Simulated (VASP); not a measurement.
## As: single point with PBE+D3(BJ)

The system is As, a slab with vacuum.

```
As
1.0
     3.57162    0.00000    0.00000
    -1.78581    3.09312    0.00000
     0.00000    0.00000   20.29512
As
4
Cartesian
  0.0000 2.0621 4.5000
  1.7858 1.0310 5.8946
  1.1905 3.0931 8.9226
  -0.5953 4.1242 10.3190
```

This cell differs from its parent crystal: layers slid over each other, then relaxed in part.

| Item | Value |
| --- | --- |
| Program | VASP 6.6.1 |
| Task | single point |
| Functional | PBE |
| Dispersion | D3(BJ) |
| Potentials or basis | VASP PAW PBE potentials, release 64 (As) |
| Cutoff | 520 eV |
| k mesh | 9 × 9 × 1 |
| Occupations | gaussian, width 0.05 eV |
| Spin | no spin polarisation |
| Dipole correction | yes |
| Further INCAR settings | ALGO = Normal; EDIFF = 1e-06; NBANDS = 18 |

The largest force is 0.119 eV/Å, the band gap on the k mesh is 0.70 eV (least direct gap 1.42 eV) and the dispersion energy per atom is -0.283 eV.

Forces on the atoms (eV/Å):
```
As  -0.035  0.016 -0.090
As  -0.057  0.041  0.092
As   0.066 -0.038 -0.092
As   0.026 -0.020  0.090
```

Levels at points of the mesh, in eV from the valence-band top:
```csv
k point,band 6,band 7,band 8,band 9,band 10,band 11,band 12,band 13,band 14,band 15
"(0.00, 0.00, 0.00)",-0.56,-0.52,-0.47,-0.43,-0.16,1.43,2.19,2.89,2.99,3.05
```

Run time: 7.8 min on 1 thread of Intel Xeon 8259CL (shared host), peak memory 0.42 GiB.

Caveat: the cell differs from its parent crystal (layers slid over each other, then relaxed in part).
